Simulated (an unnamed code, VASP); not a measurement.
## Two plane-wave programs on C25O

Contents of INCAR:

```
ALGO = Normal
DIPOL = 0.5 0.5 0.303
EDIFF = 1E-6
ENCUT = 520
GGA = PE
IDIPOL = 3
ISIF = 2
ISMEAR = 0
LASPH = True
LCHARG = False
LDIPOL = True
LREAL = Auto
LWAVE = False
NBANDS = 72
NELM = 60
PREC = Accurate
SIGMA = 0.05
```

KPOINTS

```
k-points
0
Gamma
  6 6 1
```

File POSCAR:

```
C25O
1.0
    5.0509324483      0.0000000000      0.0000000000
   -2.5254662241      4.3742358130      0.0000000000
    0.0000000000      0.0000000000     24.3675695640
C O
25 1
Direct
    0.1666666667      0.3333333333      0.1641526041
    0.1666666667      0.8333333333      0.1641526041
    0.6666666667      0.3333333333      0.1641526041
    0.6666666667      0.8333333333      0.1641526041
    0.0000000000      0.0000000000      0.1853081253
    0.0000000000      0.5000000000      0.1853081253
    0.5000000000      0.0000000000      0.1853081253
    0.5000000000      0.5000000000      0.1853081253
    0.0000000000      0.0000000000      0.2487746889
    0.0000000000      0.5000000000      0.2487746889
    0.5000000000      0.0000000000      0.2487746889
    0.5000000000      0.5000000000      0.2487746889
    0.3333333333      0.1666666667      0.2625971826
    0.3333333333      0.6666666667      0.2625971826
    0.8333333333      0.1666666667      0.2625971826
    0.8333333333      0.6666666667      0.2625971826
    0.3333333333      0.1666666667      0.4254554106
    0.3333333333      0.6666666667      0.4254554106
    0.8333333333      0.1666666667      0.4254554106
    0.8333333333      0.6666666667      0.4254554106
    0.1666666667      0.3333333333      0.4254658856
    0.1666666667      0.8333333333      0.4254658856
    0.6666666667      0.3333333333      0.4254658856
    0.6666666667      0.8333333333      0.4254658856
    0.6666666667      0.8333333333      0.4898957827
    0.7009846716      0.7990153284      0.5358779622
```

Input for the unnamed code:

```yaml
crystal:
  lattice:
    - [5.0509324483, 0.0, 0.0]
    - [-2.5254662241, 4.374235813, 0.0]
    - [0.0, 0.0, 24.367569564]
  atoms:
    - { symbol: C, position: [0.1666666667, 0.3333333333, 0.1641526041] }
    - { symbol: C, position: [0.1666666667, 0.8333333333, 0.1641526041] }
    - { symbol: C, position: [0.6666666667, 0.3333333333, 0.1641526041] }
    - { symbol: C, position: [0.6666666667, 0.8333333333, 0.1641526041] }
    - { symbol: C, position: [0.0, 0.0, 0.1853081253] }
    - { symbol: C, position: [0.0, 0.5, 0.1853081253] }
    - { symbol: C, position: [0.5, 0.0, 0.1853081253] }
    - { symbol: C, position: [0.5, 0.5, 0.1853081253] }
    - { symbol: C, position: [0.0, 0.0, 0.2487746889] }
    - { symbol: C, position: [0.0, 0.5, 0.2487746889] }
    - { symbol: C, position: [0.5, 0.0, 0.2487746889] }
    - { symbol: C, position: [0.5, 0.5, 0.2487746889] }
    - { symbol: C, position: [0.3333333333, 0.1666666667, 0.2625971826] }
    - { symbol: C, position: [0.3333333333, 0.6666666667, 0.2625971826] }
    - { symbol: C, position: [0.8333333333, 0.1666666667, 0.2625971826] }
    - { symbol: C, position: [0.8333333333, 0.6666666667, 0.2625971826] }
    - { symbol: C, position: [0.3333333333, 0.1666666667, 0.4254554106] }
    - { symbol: C, position: [0.3333333333, 0.6666666667, 0.4254554106] }
    - { symbol: C, position: [0.8333333333, 0.1666666667, 0.4254554106] }
    - { symbol: C, position: [0.8333333333, 0.6666666667, 0.4254554106] }
    - { symbol: C, position: [0.1666666667, 0.3333333333, 0.4254658856] }
    - { symbol: C, position: [0.1666666667, 0.8333333333, 0.4254658856] }
    - { symbol: C, position: [0.6666666667, 0.3333333333, 0.4254658856] }
    - { symbol: C, position: [0.6666666667, 0.8333333333, 0.4254658856] }
    - { symbol: C, position: [0.6666666667, 0.8333333333, 0.4898957827] }
    - { symbol: O, position: [0.7009846716, 0.7990153284, 0.5358779622] }
basis:
  ecutwfc: 420
kpoints:
  mp_grid: { grid: [6, 6, 1] }
hamiltonian:
  xc: pbe
  pseudopotentials: { kind: paw, paw: { folder: soft_1 } }
scf:
  occupations: { method: gaussian, width: 0.05 }
output:
  forces: true
  eigenvalues: true
efield:
  axis: 3
  dipole_correction: true
  ramp_width: 0.04
```

Alike in both runs: task single point; functional PBE; k mesh 6 × 6 × 1; occupations gaussian, width 0.05 eV; no spin polarisation.

|  | VASP | unnamed code |
| --- | --- | --- |
| version | VASP 6.6.1 | unnamed code |
| potentials or method | VASP PAW PBE potentials, release 64 (C, O) | scalar-relativistic, plane waves, PAW |
| plane-wave cutoff (eV) | 520 | 420 |
| valence electrons in the cell | 106 | 106 |

|  | VASP | unnamed code | unnamed code less VASP |
| --- | --- | --- | --- |
| gap on the k mesh at the Fermi level (eV) | none | none | - |
| rms of the force components (eV/Å) | 2.294 | 2.293 | -0.0017 |

Atom by atom the forces differ by 0.126 eV/Å (rms over components). A gap of «none» marks a metal or a gap that the smearing closes.

Noted on VASP's run: the standard files for N, O and F lose accuracy on very short bonds.

Cost of the runs:

|  | unnamed code | VASP |
| --- | --- | --- |
| wall time | 61 s | not given |
| run on | 2 threads | 1 core |
| processor | Arm Neoverse N1 | Intel Xeon 6975P-C (Granite Rapids) |
| launch command | `dft run input.yaml --threads 2 --pin off --max-ram 6144MiB --backend cpu --events-out ev --progress --plain --runs-dir out` | `mpirun -np 1 vasp_std > vasp.out` |

Each run was timed once on a host shared with other jobs, which can slow it. A run may also have computed things that aren't shown. The unnamed code was a development build.
